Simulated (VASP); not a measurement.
Write the native input for VASP 6.6.1 that does the following.

* Task: single point
* Functional: PBE
* Potentials or basis: VASP PAW PBE potentials, release 64 (Sb, Pb_d)
* Cutoff: 500 eV
* k mesh: 3 × 3 × 4
* Occupations: gaussian, width 0.1 eV
* Spin: no spin polarisation
* Dipole correction: no
* Further INCAR settings: ALGO = Normal; EDIFF = 1e-06; NBANDS = 39

The structure of Sb3Pb lies in POSCAR:

```
Sb3Pb
1.0
    6.7711335426      0.0000000000      0.0000000000
   -3.3855667713      5.8639736603      0.0000000000
    0.0000000000      0.0000000000      5.8422900000
Sb Pb
6 2
Direct
    0.3226960000      0.1613480000      0.7500000000
    0.8386520000      0.1613480000      0.7500000000
    0.8386520000      0.6773040000      0.7500000000
    0.6773040000      0.8386520000      0.2500000000
    0.1613480000      0.8386520000      0.2500000000
    0.1613480000      0.3226960000      0.2500000000
    0.6666666700      0.3333333300      0.2500000000
    0.3333333300      0.6666666700      0.7500000000
```

These files were run (other wordings do the same):

INCAR

```
SYSTEM = Sb3Pb
ALGO = Normal ; EDIFF = 1E-6
ENCUT = 500 ; GGA = PE
GGA_COMPAT = .False. ; ISIF = 2
ISMEAR = 0 ; LASPH = .True.
LCHARG = .True. ; LELF = .True.
LREAL = .False. ; LVHAR = .True.
LWAVE = .False. ; NBANDS = 39
NELM = 120 ; PREC = Accurate
SIGMA = 0.1
```

KPOINTS

```
k-points
0
Gamma
  3 3 4
  0 0 0
```

Potentials or basis: VASP PAW PBE potentials, release 64 (Sb, Pb_d).

The run is started by

```console
$ cat potpaw_PBE.64/Sb/POTCAR potpaw_PBE.64/Pb_d/POTCAR > POTCAR
$ mpirun -np 1 vasp_std > vasp.out
```

Results of the run:

```json
{
  "Pressure": "-0.2 GPa",
  "Largest force": "0.320 eV/Å",
  "Band gap on the k mesh": "zero (bands 29 and 30 overlap by 1.63 eV)"
}
```

Caveat: spin-orbit coupling is left out, which moves the levels of the heavy elements.

It took 87 s on 1 thread of Oxide Virtual Turin-like Processor (shared host), peak memory 0.32 GiB.
